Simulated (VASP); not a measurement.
# BaTiO3 (R3m) in VASP: relaxation of cell and atoms with PBE+D3(BJ)

Aim: the relaxation of cell and atoms of BaTiO3 with PBE+D3(BJ).

All numbers are computed with VASP 6.6.1; they aren't measurements. Logs are shortened: lines on timing, memory, paths and dates and some standing lists are left out, and cuts for length are marked.

## (1) The cell of the first run

The structure is trigonal, space group R3m (No. 160). The conventional cell has a = 5.726 Å, b = 5.726 Å, c = 7.070 Å, α = 90.00°, β = 90.00°, γ = 120.00°. Ba (site symmetry 3m) has 12 O at 2.78 to 2.98 Å and 8 Ti at 3.43 to 3.64 Å within 3.7 Å. Ti (site symmetry 3m) has 6 O at 1.87 to 2.21 Å within 2.5 Å. Within 2.5 Å of O (site symmetry m) lie 2 Ti at 1.87 to 2.21 Å.

## (2) Relaxation of cell and atoms, PBE+D3(BJ)

INCAR reads:

```
SYSTEM = BaTiO3
ALGO     = Normal         ! electronic algorithm
EDIFF    = 1E-7           ! SCF threshold, eV
EDIFFG   = -0.005         ! ionic threshold
ENCUT    = 600            ! plane-wave cutoff, eV
GGA      = PE             ! functional
GGA_COMPAT= .False.      
IBRION   = 2              ! ionic algorithm
ISIF     = 3              ! what is computed and relaxed
ISMEAR   = 0              ! smearing method
IVDW     = 12             ! dispersion correction
LASPH    = .True.         ! aspherical terms in the spheres
LCHARG   = .False.        ! write CHGCAR
LREAL    = .False.        ! projectors in reciprocal space
LWAVE    = .False.        ! write WAVECAR
NELM     = 120            ! most SCF steps
NELMIN   = 4            
NSW      = 70             ! ionic steps
PREC     = Accurate       ! precision mode
SIGMA    = 0.02           ! smearing width, eV
```

KPOINTS reads:

```
k-points
0
Gamma
  9 9 9
  0 0 0
```

POSCAR reads:

```
BaTiO3
1.0
    2.8631729961      1.6530537000      2.3565033098
   -2.8631729961      1.6530537000      2.3565033098
    0.0000000000     -3.3061074001      2.3565033098
Ba Ti O
1 1 3
Direct
   -0.0054045580     -0.0054045580     -0.0054045580
    0.4803536279      0.4803536279      0.4803536279
    0.5112009885      0.5112009885      0.0218489532
    0.0218489532      0.5112009885      0.5112009885
    0.5112009885      0.0218489532      0.5112009885
```

Potentials or basis: VASP PAW PBE potentials, release 64 (Ba_sv, Ti_sv, O).

Started as:

```bash
> cat potpaw_PBE.64/Ba_sv/POTCAR potpaw_PBE.64/Ti_sv/POTCAR potpaw_PBE.64/O/POTCAR > POTCAR
> mpirun -np 1 vasp_std > vasp.out
```

OUTCAR:

```text
SYSTEM = BaTiO3
   EDIFF = 1E-7
   EDIFFG = -0.005
   ENCUT = 600
   GGA = PE
   IBRION = 2
   ISIF = 3
   ISMEAR = 0
   IVDW = 12
   LASPH = .True.
   LREAL = .False.
   NELM = 120
   NELMIN = 4
   NSW = 70
   PREC = Accurate
 IVDW          = 12

 ion  position               nearest neighbor table
   1  0.995  0.995  0.995-   3 2.78   4 2.78   5 2.78   4 2.87   5 2.87   5 2.87   4 2.87   3 2.87
                             3 2.87   3 2.98   4 2.98   5 2.98   2 3.43   2 3.48   2 3.48   2 3.48
   2  0.480  0.480  0.480-   4 1.87   5 1.87   3 1.87   5 2.21   4 2.21   3 2.21   1 3.43   1 3.48
                             1 3.48   1 3.48   1 3.54   1 3.54   1 3.54   1 3.64
   3  0.511  0.511  0.022-   2 1.87   2 2.21   1 2.78   1 2.87   1 2.87   1 2.98
   4  0.022  0.511  0.511-   2 1.87   2 2.21   1 2.78   1 2.87   1 2.87   1 2.98
   5  0.511  0.022  0.511-   2 1.87   2 2.21   1 2.78   1 2.87   1 2.87   1 2.98

  LATTYP: Found a trigonal (rhomboedric) cell.
 ALAT       =     4.0599820184
 COS(alpha) =     0.0053347301

  Lattice vectors:

 A1 = (   2.8631729961,   1.6530537000,   2.3565033098)
 A2 = (  -2.8631729961,   1.6530537000,   2.3565033098)
 A3 = (   0.0000000000,  -3.3061074001,   2.3565033098)

Analysis of symmetry for initial positions (statically):
=====================================================================
 Subroutine PRICEL returns:
 Original cell was already a primitive cell.

 Routine SETGRP: Setting up the symmetry group for a
 trigonal (rhombohedral) supercell.

 Subroutine GETGRP returns: Found  6 space group operations
 (whereof  6 operations were pure point group operations)
 out of a pool of 12 trial point group operations.

The static configuration has the point symmetry C_3v.

Analysis of symmetry for dynamics (positions and initial velocities):
=====================================================================
 Subroutine PRICEL returns:
 Original cell was already a primitive cell.

 Routine SETGRP: Setting up the symmetry group for a
 trigonal (rhombohedral) supercell.

 Subroutine GETGRP returns: Found  6 space group operations
 (whereof  6 operations were pure point group operations)
 out of a pool of 12 trial point group operations.

The dynamic configuration has the point symmetry C_3v.

 Subroutine INISYM returns: Found  6 space group operations
 (whereof  6 operations are pure point group operations),
 and found     1 'primitive' translations

----------------------------------------------------------------------------------------

                                     Primitive cell

  volume of cell :      66.9197

  direct lattice vectors                    reciprocal lattice vectors
     2.863172996  1.653053700  2.356503310     0.174631432  0.100823504  0.141452521
[... 93 lines left out ...]
   LREAL  =      F    real-space projection
   EDIFFG = -.5E-02   stopping-criterion for IOM
   NSW    =     70    number of steps for IOM
   IBRION =      2    ionic relax: 0-MD 1-quasi-New 2-CG
   NFREE  =      1    steps in history (QN), initial steepest desc. (CG)
   ISIF   =      3    stress and relaxation
   ISYM   =      2    0-nonsym 1-usesym 2-fastsym
   POTIM  = 0.5000    time-step for ionic-motion
   TEBEG  =    0.0;   TEEND  =   0.0 temperature during run
   PSTRESS=    0.0 pullay stress
   NELECT =      40.0000    total number of electrons
   NUPDOWN=      -1.0000    fix difference up-down
   EMIN   =  10.00;   EMAX   =-10.00  energy-range for DOS
   EFERMI =   0.00;   METHOD = LEGACY
   ISMEAR =     0;   SIGMA  =   0.02  broadening in eV -4-tet -1-fermi 0-gaus
   EFERMI_NEDOS =   21; number of points for ismear=-14 and -15
   IALGO  =     38    algorithm
   IMIX   =      4    mixing-type and parameters
     AMIX     =   0.40;   BMIX     =  1.00
     AMIX_MAG =   1.60;   BMIX_MAG =  1.00
  volume/ion in A,a.u.               =      13.38        90.32
  Fermi-wavevector in a.u.,A,eV,Ry     =   1.379040  2.606008 25.874899  1.901751
  Thomas-Fermi vector in A             =   2.504046
   LORBIT       =      0    0 simple, 1 ext, 2 COOP (PROOUT), +10 PAW based schemes
   GGA     = PE    functional components
   LHFCALC =     F    Hartree Fock is set to
   AEXX    =    0.0000 exact exchange contribution
   IVDW    =    12    specifies the selected vdW correction
   LEPSILON=     F    determine dielectric tensor
   LRPA    =     F    only Hartree local field effects (RPA)
 conjugate gradient relaxation of ions
 non-spin polarized calculation
 Gauss-broadening in eV      SIGMA  =   0.02
  energy-cutoff  :      600.00
  volume of cell :       66.92
 maximum number of plane-waves:      2278
   NGX = 17   NGY = 17   NGZ = 17

--------------------------------------- Ionic step        1  -------------------------------------------

 number of electron      39.9999996 magnetization

 Free energy of the ion-electron system (eV)
  ---------------------------------------------------
  ext. energy  EPLUGINS =         0.00000000
  ---------------------------------------------------
  free energy    TOTEN  =       -40.06224816 eV

  energy without entropy =      -40.06224816  energy(sigma->0) =      -40.06224816

------------------------ aborting loop because EDIFF is reached ----------------------------------------

 Edisp (eV)   -1.26868

 E8    (eV) :    -0.5771
[... 114 lines left out ...]
  FREE ENERGIE OF THE ION-ELECTRON SYSTEM (eV)
  ---------------------------------------------------
  free  energy   TOTEN  =       -41.3359706690 eV

  energy  without entropy=      -41.3359706690  energy(sigma->0) =      -41.33597067

[... ionic steps 4 to 9 ...]

--------------------------------------- Ionic step       10  -------------------------------------------

 number of electron      39.9999998 magnetization

------------------------ aborting loop because EDIFF is reached ----------------------------------------
[... 81 lines left out ...]
--------------------------------------- Ionic step       12  -------------------------------------------

 number of electron      39.9999998 magnetization

 Free energy of the ion-electron system (eV)
  ---------------------------------------------------
  ext. energy  EPLUGINS =         0.00000000
  ---------------------------------------------------
  free energy    TOTEN  =       -40.04572861 eV

  energy without entropy =      -40.04572861  energy(sigma->0) =      -40.04572861

 E-fermi :   3.7961     XC(G=0): -11.1231

 val. band max:        3.5674208077   @ k =   0.4444   0.4444   0.4444
 cond. band min:       5.9927176692   @ k =   0.0000   0.0000   0.0000
 fundamental gap:      2.4252968614
 Fermi energy:         3.7961040808

 k-point     1 :       0.0000    0.0000    0.0000
  band No.  band energies     occupation
      1     -52.7486      2.00000
      2     -28.9965      2.00000
      3     -28.9950      2.00000
      4     -28.9950      2.00000
      5     -21.2483      2.00000
      6     -13.1746      2.00000
[... 637 lines left out ...]
     23       7.6627      0.00000
     24       8.5215      0.00000

 [... further k-points ...]

------------------------ aborting loop because EDIFF is reached ----------------------------------------

 Edisp (eV)   -1.29533

 E8    (eV) :    -0.5891
[... 28 lines left out ...]
  FREE ENERGIE OF THE ION-ELECTRON SYSTEM (eV)
  ---------------------------------------------------
  free  energy   TOTEN  =       -41.3410563539 eV

  energy  without entropy=      -41.3410563539  energy(sigma->0) =      -41.34105635

 reached required accuracy - stopping structural energy minimisation
```

OSZICAR:

```text
N       E                     dE             d eps       ncg     rms          rms(c)
DAV:   1     0.487735073637E+03    0.48774E+03   -0.23207E+04  4080   0.199E+03
DAV:   2     0.447805176423E+01   -0.48326E+03   -0.47495E+03  4984   0.515E+02
DAV:   3    -0.482486046506E+02   -0.52727E+02   -0.51959E+02  5960   0.155E+02
[... 125 lines left out ...]
       N       E                     dE             d eps       ncg     rms          rms(c)
DAV:   1    -0.400457216680E+02    0.28488E-04   -0.18463E-03  4592   0.490E-01    0.147E-02
DAV:   2    -0.400457296792E+02   -0.80112E-05   -0.11670E-04  4320   0.859E-02    0.131E-02
DAV:   3    -0.400457290503E+02    0.62893E-06   -0.63936E-06  5624   0.201E-02    0.674E-03
DAV:   4    -0.400457285788E+02    0.47147E-06   -0.14145E-06  5448   0.118E-02    0.209E-03
DAV:   5    -0.400457286056E+02   -0.26834E-07   -0.17758E-07  3496   0.400E-03
  12 F= -.41341056E+02 E0= -.41341056E+02  d E =-.551672E-05
```

CONTCAR:

```text
BaTiO3
   1.00000000000000
     2.8465217764251514    1.6434401138389059    2.3356410983104530
    -2.8465217764251514    1.6434401138389059    2.3356410983104530
    -0.0000000000000000   -3.2868802277763431    2.3356410983098312
  Ba              Ti              O
     1     1     3
Direct
     0.9972280264485510    0.9972280264485510    0.9972280264485511
     0.4838266730422263    0.4838266730422263    0.4838266730422264
     0.5099207830380765    0.5099207830380765    0.0183037345330692
     0.0183037345330692    0.5099207830380765    0.5099207830380765
     0.5099207830380765    0.0183037345330692    0.5099207830380765

  0.00000000E+00  0.00000000E+00  0.00000000E+00
  0.00000000E+00  0.00000000E+00  0.00000000E+00
  0.00000000E+00  0.00000000E+00  0.00000000E+00
  0.00000000E+00  0.00000000E+00  0.00000000E+00
  0.00000000E+00  0.00000000E+00  0.00000000E+00
```

Run time: 20 min. Hardware: 1 thread of Oxide Virtual Turin-like, shared host; peak memory 0.31 GiB.

Results:

```
Free energy                           : -41.3411 eV
Relaxed volume                        : 13.11 Å³/atom
Relaxed cell                          : a = 4.032 Å, b = 4.032 Å, c = 4.032 Å, α = 89.81°, β = 89.81°, γ = 89.81°
Space group after relaxing (to 0.1 Å) : R3m (No. 160)
Energy gained by relaxing             : 2.0 meV/atom
Ionic steps                           : 12
Pressure after relaxing               : 0.0 GPa
Band gap on the k mesh                : 2.43 eV (least direct gap 2.83 eV)
Dispersion energy per atom            : -0.259 eV
```

Forces on the atoms (eV/Å):
```
Ba   0.000  0.000  0.000
Ti   0.000  0.000  0.003
O    0.000  0.000 -0.001
O    0.000  0.000 -0.001
O    0.000  0.000 -0.001
```

The path:
```csv
step,energy change (eV),largest force (eV/Å),pressure (GPa),volume (Å³)
1,0.0000,0.0795,-1.68,66.92
2,-0.0037,0.2680,1.27,65.57
3,-0.0050,0.2045,0.24,66.02
4,-0.0085,0.0909,0.16,65.75
5,-0.0092,0.0715,0.14,65.55
6,-0.0098,0.0467,-0.14,65.65
7,-0.0099,0.0326,-0.30,65.70
8,-0.0101,0.0216,0.05,65.57
9,-0.0101,0.0160,0.00,65.59
10,-0.0101,0.0095,0.00,65.57
11,-0.0101,0.0064,0.00,65.56
12,-0.0101,0.0026,-0.02,65.56
```

Final structure:
```yaml
crystal:
  lattice:
    - [2.84652, 1.64344, 2.33564]
    - [-2.84652, 1.64344, 2.33564]
    - [0.00000, -3.28688, 2.33564]
  atoms:
    - { symbol: Ba, position: [0.99723, 0.99723, 0.99723] }
    - { symbol: Ti, position: [0.48383, 0.48383, 0.48383] }
    - { symbol: O, position: [0.50992, 0.50992, 0.01830] }
    - { symbol: O, position: [0.01830, 0.50992, 0.50992] }
    - { symbol: O, position: [0.50992, 0.01830, 0.50992] }
```

Levels at points of the mesh, in eV from the valence-band top:
| k point | band 17 | band 18 | band 19 | band 20 | band 21 | band 22 | band 23 | band 24 |
| --- | --- | --- | --- | --- | --- | --- | --- | --- |
| (0.00, 0.00, 0.00) | -0.99 | -0.54 | -0.40 | -0.40 | 2.43 | 2.43 | 2.57 | 4.43 |

Caveat: spin-orbit coupling is left out, which moves the levels of the heavy elements. A k mesh can miss the band edges.
